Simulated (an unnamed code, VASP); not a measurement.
InSb in VASP and in the unnamed code

```
In Sb
1.0
     0.00000    3.36866    3.10954
     3.36866    0.00000    3.10954
     3.36866    3.36866    0.00000
In Sb
1 1
Cartesian
  0.0000 0.0000 0.0000
  5.0530 5.0530 4.6643
```

Change from the starting cell: strain +0.040 along x and y, -0.040 along z, atoms carried along.

Alike in both runs: task single point; functional PBE; k mesh 12 × 12 × 12; occupations gaussian, width 0.15 eV; no spin polarisation.

```csv
,VASP,unnamed code
version,VASP 6.6.1,unnamed code
potentials or method,"VASP PAW PBE potentials, release 64 (In_d, Sb)","scalar-relativistic, plane waves, PAW"
plane-wave cutoff (eV),520,420
valence electrons in the cell,18,28
```

```tsv
	VASP	unnamed code	unnamed code less VASP
gap on the k mesh at the Fermi level (eV)	0.20	0.20	0.000
least direct gap on the mesh (eV)	0.34	0.34	0.000
pressure (GPa)	1.3	1.3	+0.03
traceless stress, the component that is largest in VASP (GPa)	1.18	1.18	-0.001
```

VASP's potentials hold 18 valence electrons a cell and the unnamed code's 28, so a difference there can come from the potentials and not from the codes.

Spin-orbit coupling is off throughout.

Time and hardware:

|  | VASP | unnamed code |
| --- | --- | --- |
| wall time | not given | 14 s |
| run on | 1 core | 1 thread |
| processor | Intel Xeon Platinum 8259CL (Skylake/Cascade Lake) | Intel Xeon Platinum 8488C (Sapphire Rapids) |
| launch command | `mpirun -np 1 vasp_std > vasp.out` | `dft run input.yaml --threads 1 --pin off --max-ram 2560MiB --backend cpu --events-out ev --progress --plain --runs-dir out` |

Each run was timed once on a shared host, so it is rough. A time includes anything else that the run computed. The unnamed code was a development build. These times show the scale of the cost.
